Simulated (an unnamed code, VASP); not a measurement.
# MgI2: VASP beside the unnamed code

Contents of POSCAR:

```
MgI2
1.0
    4.1400000000      0.0000000000      0.0000000000
   -2.0700000000      3.5853451717      0.0000000000
    0.0000000000      0.0000000000      6.8800000000
Mg I
1 2
Direct
    0.0000000000      0.0000000000      0.0000000000
    0.3333333333      0.6666666667      0.2500000000
    0.6666666667      0.3333333333      0.7500000000
```

The input INCAR.step1:

```
SYSTEM = MgI2
ALGO     = Normal         ! electronic algorithm
EDIFF    = 1E-4           ! SCF threshold, eV
ENCUT    = 520            ! plane-wave cutoff, eV
GGA      = PE             ! functional
ISMEAR   = -1             ! smearing method
LASPH    = .TRUE.         ! aspherical terms in the spheres
LCHARG   = .FALSE.        ! write CHGCAR
LREAL    = .FALSE.        ! projectors in reciprocal space
LWAVE    = .TRUE.         ! write WAVECAR
NBANDS   = 15             ! bands
NELM     = 80             ! most SCF steps
PREC     = Accurate       ! precision mode
SIGMA    = 0.03           ! smearing width, eV
```

INCAR.step2

```
SYSTEM = MgI2
ALGO     = Normal         ! electronic algorithm
EDIFF    = 1E-8           ! SCF threshold, eV
ENCUT    = 520            ! plane-wave cutoff, eV
ISIF     = 2              ! what is computed and relaxed
ISMEAR   = -1             ! smearing method
ISTART   = 1            
LASPH    = .TRUE.         ! aspherical terms in the spheres
LCHARG   = .FALSE.        ! write CHGCAR
LEFG     = .TRUE.       
LMIXTAU  = .TRUE.       
LREAL    = .FALSE.        ! projectors in reciprocal space
LWAVE    = .FALSE.        ! write WAVECAR
METAGGA  = R2SCAN         ! meta-GGA
NBANDS   = 15             ! bands
NELM     = 80             ! most SCF steps
PREC     = Accurate       ! precision mode
SIGMA    = 0.03           ! smearing width, eV
```

File KPOINTS:

```
k-points
0
G
  7 7 4
  0 0 0
```

Input for the unnamed code:

```yaml
crystal:
  lattice:
    - [4.14, 0.0, 0.0]
    - [-2.07, 3.5853451717, 0.0]
    - [0.0, 0.0, 6.88]
  atoms:
    - { symbol: Mg, position: [0.0, 0.0, 0.0] }
    - { symbol: I, position: [0.3333333333, 0.6666666667, 0.25] }
    - { symbol: I, position: [0.6666666667, 0.3333333333, 0.75] }
kpoints:
  mp_grid: { grid: [7, 7, 4] }
scf:
  occupations: { method: fermi_dirac, width: 0.03 }
hamiltonian:
  xc: r2scan
  pseudopotentials: { kind: paw }
output:
  forces: true
  stress: true
  eigenvalues: true
  efg: { contact_densities: true }
  populations: true
```

Change from the starting cell: shortest bond scaled by 1, PAW files.

Alike in both runs: task electric field gradients; functional r2SCAN; k mesh 7 × 7 × 4; occupations fermi-dirac, width 0.03 eV; no spin polarisation.

|  | VASP | unnamed code |
| --- | --- | --- |
| version | VASP 6.6.1 | unnamed code |
| potentials or method | VASP PAW PBE potentials, release 64 (Mg, I) | PAW with the unnamed code's default frozen-core files, scalar-relativistic |
| plane-wave cutoff (eV) | 520 | 500 |
| valence electrons in the cell | 16 | 44 |

```csv
,VASP,unnamed code,unnamed code less VASP
gap on the k mesh at the Fermi level (eV),4.09,4.12,+0.030
pressure (GPa),0.0,0.1,+0.12
"traceless stress, the component that is largest in VASP (GPa)",-0.52,-0.53,-0.004
rms of the force components (eV/Å),0.150,0.141,-0.0084
size of Vzz on the site where it differs most (V/Å²),0.4,0.7,+0.37
```

VASP's potentials were made for PBE, not for r2SCAN. Atom by atom the forces differ by 0.008 eV/Å (rms over components). VASP's potentials hold 16 valence electrons a cell and the unnamed code's 44, so a difference there can come from the potentials and not from the codes.

Neither program's run includes spin-orbit coupling.

How long it took:

- unnamed code: 8.6 s of wall time on 1 thread of an Intel Xeon Platinum 8488C (Sapphire Rapids), started by `dft run input.yaml --threads 1 --pin off --max-ram 3072MiB --backend cpu --events-out ev --progress --plain --runs-dir out`.

Each time is that of a single run on a shared host, so it is rough. A time includes anything else that the run computed. The unnamed code was a development build.
